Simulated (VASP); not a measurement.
Set up this calculation in VASP 6.6.1, as the native input.

```yaml
Task: single point
Functional: PBE
Potentials_or_basis: VASP PAW PBE potentials, release 64 (Ir, C)
Cutoff: 520 eV
k_mesh: 6 × 6 × 6
Occupations: gaussian, width 0.1 eV
Spin: no spin polarisation
Dipole_correction: no
Further_INCAR_settings: ALGO = Normal; EDIFF = 1e-06; NBANDS = 18
```

The structure of Ir2C lies in POSCAR:

```
Ir2C
1.0
    1.5038703935      0.8682599765      4.5420732977
   -1.5038703935      0.8682599765      4.5420732977
    0.0000000000     -1.7365199530      4.5420732977
Ir C
2 1
Direct
    0.7500000000      0.7500000000      0.7500000000
    0.2500000000      0.2500000000      0.2500000000
    0.0000000000      0.0000000000      0.0000000000
```

One way to write it, as run:

INCAR

```
PREC     = Accurate       # precision mode
ENCUT    = 520            # plane-wave cutoff, eV
EDIFF    = 1E-6           # SCF threshold, eV
ISMEAR   = 0              # smearing method
SIGMA    = 0.1            # smearing width, eV
LREAL    = F              # projectors in reciprocal space
LASPH    = T              # aspherical terms in the spheres
NELM     = 100            # most SCF steps
ALGO     = Normal         # electronic algorithm
ISIF     = 2              # what is computed and relaxed
LWAVE    = F              # write WAVECAR
LCHARG   = F              # write CHGCAR
GGA      = PE             # functional
NBANDS   = 18             # bands
```

KPOINTS

```
regular mesh
0
Gamma
  6 6 6
```

Potentials or basis: VASP PAW PBE potentials, release 64 (Ir, C).

Launch:

```bash
$ cat potpaw_PBE.64/Ir/POTCAR potpaw_PBE.64/C/POTCAR > POTCAR
$ mpirun -np 1 vasp_std > vasp.out
```

It gave:

```
Pressure               : 15.6 GPa
Largest force          : 1.280 eV/Å
Band gap on the k mesh : zero (bands 11 and 12 overlap by 2.43 eV)
```

Caveat: the k points lie up to 0.41 Å⁻¹ apart, too coarse for converged energies and pressures of a metal; spin-orbit coupling is left out, which moves the levels of the heavy elements; forces of over 1 eV/Å act on the atoms, so gaps and moduli don't describe the material at rest.

It took 16 s on 1 thread of Intel(R) Xeon(R) 6975P-C (Granite Rapids) (shared host), peak memory 0.21 GiB.
